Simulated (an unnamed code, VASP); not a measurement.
Pt: VASP beside the unnamed code

```xyz
1
Lattice="-1.5515 1.5515 1.5515 1.5515 -1.5515 1.5515 1.5515 1.5515 -1.5515" Properties=species:S:1:pos:R:3 pbc="T T T"
Pt    0.0000    0.0000    0.0000
```

Alike in both runs: functional LDA; k mesh 14 × 14 × 14; occupations fermi-dirac, width 0.1 eV; no spin polarisation.

The unnamed code relaxed the structure, and its values are those at the end. VASP's run is a single point on that final structure, the one shown.

|  | VASP | unnamed code |
| --- | --- | --- |
| version | VASP 6.6.1 | unnamed code |
| potentials or method | VASP PAW LDA potentials, release 64 (Pt), cutoff 520 eV | plane waves (420 eV) with PAW, scalar-relativistic |
| valence electrons in the cell | 10 | 18 |

```tsv
	VASP	unnamed code	unnamed code less VASP
pressure (GPa)	0.7	0.0	-0.72
```

LDA's correlation is that of Perdew and Zunger in VASP and of Perdew and Wang (1992) in the unnamed code. VASP's potentials hold 10 valence electrons a cell and the unnamed code's 18, so a difference there can come from the potentials and not from the codes.

Neither program's run includes spin-orbit coupling.

Time and hardware:

- unnamed code: 2.3 s of wall time on 2 threads of an Arm Neoverse V2.

Each run was timed once on a host shared with other jobs, which can slow it. The unnamed code's time covers its whole relaxation, of 5 steps. The unnamed code was a development build. These times show the scale of the cost.
